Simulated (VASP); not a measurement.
Crystal: TaSi5B2.

```xyz
8
Lattice="3.2479 0.0000 0.0000 -1.6239 2.8127 0.0000 0.0000 0.0000 11.8481" Properties=species:S:1:pos:R:3 pbc="T T T"
Ta    0.0000    0.0000    5.9240
Si    0.0000    1.8752    1.6153
Si    1.6239    0.9376   10.2328
Si    0.0000    0.0000    3.3962
Si    0.0000    0.0000    8.4519
Si    0.0000    0.0000    0.0000
B     0.0000    1.8752    7.4198
B     1.6239    0.9376    4.4283
```

The cell was generated, and may not be a known phase.

* Program: VASP 6.6.1
* Task: relaxation of cell and atoms
* Functional: PBE
* Potentials or basis: VASP PAW PBE potentials, release 64 (Ta_pv, Si, B)
* Cutoff: 600 eV
* k mesh: 12 × 12 × 4
* Occupations: gaussian, width 0.1 eV
* Spin: no spin polarisation

At the start: pressure 0.1 GPa; volume 13.53 Å³/atom.

Q: How do energy, volume and symmetry change on relaxing?

A: Over 10 steps the energy falls by 2.9 meV/atom and the volume is 13.50 Å³/atom (-0.3 %); space group P-3m1 (No. 164, to 0.1 Å) before and after.

Step by step:
| step | energy change (eV) | largest force (eV/Å) | pressure (GPa) | volume (Å³) |
| --- | --- | --- | --- | --- |
| 1 | 0.0000 | 0.1628 | 0.11 | 108.24 |
| 2 | -0.0179 | 0.2147 | -0.83 | 108.38 |
| 3 | -0.0183 | 0.1696 | -0.71 | 108.36 |
| 4 | -0.0213 | 0.0885 | 0.49 | 107.47 |
| 5 | -0.0214 | 0.1010 | 0.32 | 107.60 |
| 6 | -0.0227 | 0.0478 | 0.17 | 107.76 |
| 7 | -0.0231 | 0.0382 | -0.07 | 108.03 |
| 8 | -0.0232 | 0.0356 | -0.01 | 107.95 |
| 9 | -0.0234 | 0.0130 | -0.01 | 107.96 |
| 10 | -0.0234 | 0.0073 | -0.02 | 107.96 |

Final structure:
```
Ta Si B
1.0
     3.21903    0.00000    0.00000
    -1.60952    2.78776    0.00000
     0.00000    0.00000   12.03078
Ta Si B
1 5 2
Direct
  0.00000 0.00000 0.50000
  0.33333 0.66667 0.13683
  0.66667 0.33333 0.86317
  0.00000 0.00000 0.28769
  0.00000 0.00000 0.71231
  0.00000 0.00000 0.00000
  0.33333 0.66667 0.62526
  0.66667 0.33333 0.37474
```

Caveat: an odd number of electrons without spin polarisation forces a metal; a magnetic or distorted state may lie lower.

Run time: the PBE cell relaxation behind this (8 atoms in its input) needed 19 min (wall time) on one MPI rank of Intel Xeon Platinum 8375C (Ice Lake). Launch command: `mpirun -np 1 vasp_std > vasp.out`. The host was shared with other jobs, which can slow a run.
